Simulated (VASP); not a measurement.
A run of VASP 6.6.1 is set up as follows.

INCAR

```
PREC = Accurate
ENCUT = 500
EDIFF = 1E-6
ISMEAR = -1
SIGMA = 0.1
LREAL = F
LASPH = T
NELM = 120
ALGO = Normal
ISIF = 2
LWAVE = F
LCHARG = F
GGA = PE
NBANDS = 12
GGA_COMPAT = F
```

File KPOINTS:

```
Automatic mesh
0
Gamma
  9 9 9
```

The input POSCAR:

```
Cr
1.0
   -1.4243177237      1.4243177237      1.4243177237
    1.4243177237     -1.4243177237      1.4243177237
    1.4243177237      1.4243177237     -1.4243177237
Cr
1
Direct
    0.0000000000      0.0000000000      0.0000000000
```

Potentials or basis: VASP PAW PBE potentials, release 64 (Cr_pv).

Command:

```bash
$ cat potpaw_PBE.64/Cr_pv/POTCAR > POTCAR
$ mpirun -np 1 vasp_std > vasp.out
```

Problem. Estimate the band gap on the k mesh.

Solution. Zero (band 6 reaches 13.06 eV, above the bottom of band 7 at 10.05 eV).

Problem. Estimate the pressure.

Solution. -1.3 GPa.

Caveat: the run has no spin polarisation. Spin polarisation is off, so any magnetic state and its effect on volume and gap are missing.

Cost: the PBE single point behind this took 2.8 s of wall time on one MPI rank of Intel Xeon 6975P-C (Granite Rapids). The host was shared with other jobs, which can slow a run.
